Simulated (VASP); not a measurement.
RaSi2:

```xyz
3
Lattice="0.0000 3.6758 3.6758 3.6758 0.0000 3.6758 3.6758 3.6758 0.0000" Properties=species:S:1:pos:R:3 pbc="T T T"
Ra    0.0000    0.0000    0.0000
Si    1.8379    1.8379    1.8379
Si    5.5136    5.5136    5.5136
```

Base run:

| Quantity | Value |
| --- | --- |
| Program | VASP 6.6.1 |
| Functional | RPBE |
| Potentials or basis | VASP PAW PBE potentials, release 64 (Ra_sv, Si) |
| Cutoff | 500 eV |
| k mesh | 8 × 8 × 8 |
| Occupations | gaussian, width 0.05 eV |
| Spin | no spin polarisation |

Its results: band gap on the k mesh zero (bands 9 and 10 overlap by 0.37 eV); pressure 2.8 GPa.

**Question.** The run is repeated on the same cell with these changes: functional from RPBE to PBEsol. What comes out?

**Answer.** Band gap on the k mesh zero (bands 9 and 10 overlap by 0.40 eV); pressure 0.0 GPa.

PBEsol binds more tightly than RPBE, so the same cell stands under less pressure.

Caveats: the PAW data sets were made with another functional, which shifts forces and pressure a little; spin-orbit coupling is left out, which moves the levels of the heavy elements.

Wall time of the runs with 3 atoms in the input: PBEsol single point, 54 s; RPBE single point, 65 s. They ran on one MPI rank of Intel Xeon 8259CL. Launch command: `mpirun -np 1 vasp_std > vasp.out`. This isn't a like-for-like benchmark. The hosts were shared with other jobs.
